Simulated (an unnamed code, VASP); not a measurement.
B2Sb3Os in VASP and in the unnamed code

```
B Sb Os
1.0
     4.04858    0.00000    0.00000
     0.00000    4.04858    0.00000
     0.00000    0.00000    7.53275
B Sb Os
2 3 1
Direct
  0.00000 0.50000 0.85355
  0.50000 0.00000 0.14645
  0.50000 0.50000 0.00000
  0.00000 0.50000 0.55324
  0.50000 0.00000 0.44676
  0.00000 0.00000 0.00000
```

Change from the starting cell: species swapped into the Hf2CuSb3 type (P-4m2, No. 115).

Alike in both runs: functional PBE; k mesh 10 × 10 × 6; occupations gaussian, width 0.1 eV; no spin polarisation.

The unnamed code relaxed the structure, and its values are those at the end. VASP's run is a single point on that final structure, the one shown.

```csv
,VASP,unnamed code
version,VASP 6.6.1,unnamed code
potentials or method,"VASP PAW PBE potentials, release 64 (B, Sb, Os)","scalar-relativistic, plane waves, PAW"
plane-wave cutoff (eV),520,420
valence electrons in the cell,29,67
```

The unnamed code gave:

- gap on the k mesh at the Fermi level (eV): none
- pressure (GPa): 0.0
- rms of the force components (eV/Å): 0.004

Estimate VASP's values.

gap on the k mesh at the Fermi level (eV): none; pressure (GPa): 0.3; rms of the force components (eV/Å): 0.010.

A gap of «none» marks a metal or a gap that the smearing closes. VASP's potentials hold 29 valence electrons a cell and the unnamed code's 67, so a difference there can come from the potentials and not from the codes.

Neither program's run includes spin-orbit coupling.

How long it took:

|  | VASP | unnamed code |
| --- | --- | --- |
| wall time | not given | 160 s |
| run on | 1 core | 1 thread |
| processor | virtual AMD Turin | Arm Neoverse V2 |
| launch command | `mpirun -np 1 vasp_std > vasp.out` | `dft run input.yaml --threads 1 --pin off --max-ram 2560MiB --backend cpu --events-out ev --progress --plain --runs-dir out` |

Each time is that of a single run on a host shared with other jobs, which can slow it. The unnamed code's time covers its whole relaxation, of 4 steps. The unnamed code was a development build. These times show the scale of the cost.
